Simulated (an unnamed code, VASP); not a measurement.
SnO2: VASP beside the unnamed code

INCAR

```
SYSTEM = SnO2
PREC = Accurate
ENCUT = 520
EDIFF = 1E-6
ISMEAR = 0
SIGMA = 0.05
LREAL = .FALSE.
LASPH = .TRUE.
NELM = 120
ALGO = Normal
ISIF = 2
LWAVE = .FALSE.
LCHARG = .FALSE.
LDIPOL = .TRUE.
IDIPOL = 3
DIPOL = 0.5 0.5 0.366
GGA = PE
IVDW = 12
NBANDS = 35
GGA_COMPAT = .FALSE.
NELMDL = -8
```

The input KPOINTS:

```
Automatic mesh
0
G
  9 9 1
  0 0 0
```

File POSCAR:

```
SnO2
1.0
    3.0899080358      0.0000000000      0.0000000000
   -1.5449540179      2.6759388543      0.0000000000
    0.0000000000      0.0000000000     22.4214626176
Sn O
2 4
Direct
    0.0000000000      0.0000000000      0.2555750154
    1.1666666667      1.6666666667      0.4768242441
    0.3333333333      0.6666666667      0.3104494755
    0.3333333333      0.6666666667      0.2007005554
    0.8333333333      1.0000000000      0.5316987041
    0.8333333333      1.0000000000      0.4219497840
```

Input for the unnamed code:

```yaml
crystal:
  lattice:
    - [3.0899080358, 0.0, 0.0]
    - [-1.5449540179, 2.6759388543, 0.0]
    - [0.0, 0.0, 22.4214626176]
  atoms:
    - { symbol: Sn, position: [0.0, 0.0, 0.2555750154] }
    - { symbol: O, position: [0.3333333333, 0.6666666667, 0.3104494755] }
    - { symbol: O, position: [0.3333333333, 0.6666666667, 0.2007005554] }
    - { symbol: Sn, position: [1.1666666667, 1.6666666667, 0.4768242441] }
    - { symbol: O, position: [0.8333333333, 1.0, 0.5316987041] }
    - { symbol: O, position: [0.8333333333, 1.0, 0.421949784] }
basis:
  ecutwfc: 420
kpoints:
  mp_grid: { grid: [9, 9, 1] }
hamiltonian:
  xc: pbe
  pseudopotentials: { kind: paw, paw: { folder: soft_1 } }
  dispersion: d3bj
scf:
  occupations: { method: gaussian, width: 0.05 }
output:
  forces: true
  eigenvalues: true
efield:
  axis: 3
  dipole_correction: true
  ramp_width: 0.04
```

Alike in both runs: task single point; functional PBE; dispersion D3(BJ); k mesh 9 × 9 × 1; occupations gaussian, width 0.05 eV; no spin polarisation.

|  | VASP | unnamed code |
| --- | --- | --- |
| version | VASP 6.6.1 | unnamed code |
| potentials or method | VASP PAW PBE potentials, release 64 (Sn_d, O), cutoff 520 eV | scalar-relativistic, plane waves, PAW |
| valence electrons in the cell | 52 | 52 |

```csv
,VASP,unnamed code,unnamed code less VASP
gap on the k mesh at the Fermi level (eV),0.31,0.35,+0.031
least direct gap on the mesh (eV),0.87,0.90,+0.030
rms of the force components (eV/Å),0.034,0.045,+0.0111
```

How long it took:

|  | VASP | unnamed code |
| --- | --- | --- |
| wall time | not given | 52 s |
| run on | 1 core | 1 thread |
| processor | virtual AMD Turin | Arm Neoverse N1 |
| launch command | `mpirun -np 1 vasp_std > vasp.out` | `dft run input.yaml --threads 1 --pin off --max-ram 3072MiB --backend cpu --events-out ev --progress --plain --runs-dir out` |

Each run was timed once on a host shared with other jobs, which can slow it. A time includes anything else that the run computed. The unnamed code was a development build. These times show the scale of the cost.
